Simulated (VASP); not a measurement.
# PtSe2: single point with PBE+D3(BJ)

PtSe2, a slab with vacuum:

```
CELL_PARAMETERS angstrom
3.70607 0.00000 0.00000
-1.85303 3.20955 0.00000
0.00000 0.00000 22.95884
ATOMIC_POSITIONS crystal
Pt 0.00000 0.00000 0.50000
Se 0.33333 0.66667 0.55772
Se 0.66667 0.33333 0.44228
```

| Property | Result |
| --- | --- |
| Program | VASP 6.6.1 |
| Task | single point |
| Functional | PBE |
| Dispersion | D3(BJ) |
| Potentials or basis | VASP PAW PBE potentials, release 64 (Pt, Se) |
| Cutoff | 400 eV |
| k mesh | 12 × 12 × 1 |
| Occupations | gaussian, width 0.05 eV |
| Spin | no spin polarisation |

The band gap on the k mesh is 1.37 eV (least direct gap 1.67 eV). The dispersion energy per atom is -0.299 eV.

Levels at points of the mesh, in eV from the valence-band top:
| k point | band 7 | band 8 | band 9 | band 10 | band 11 | band 12 | band 13 | band 14 | band 15 | band 16 |
| --- | --- | --- | --- | --- | --- | --- | --- | --- | --- | --- |
| (0.00, 0.00, 0.00) | -2.89 | -1.31 | -0.68 | 0.00 | 0.00 | 2.95 | 2.95 | 4.50 | 5.21 | 5.59 |
| (0.50, 0.00, 0.00) | -2.34 | -2.32 | -1.97 | -1.80 | -1.48 | 2.40 | 2.69 | 4.66 | 6.15 | 7.58 |

It took 52 s on 1 thread of Intel(R) Xeon(R) 6975P-C (Granite Rapids), on a shared host, peak memory 0.29 GiB.

Caveat: spin-orbit coupling is left out, which moves the levels of the heavy elements.
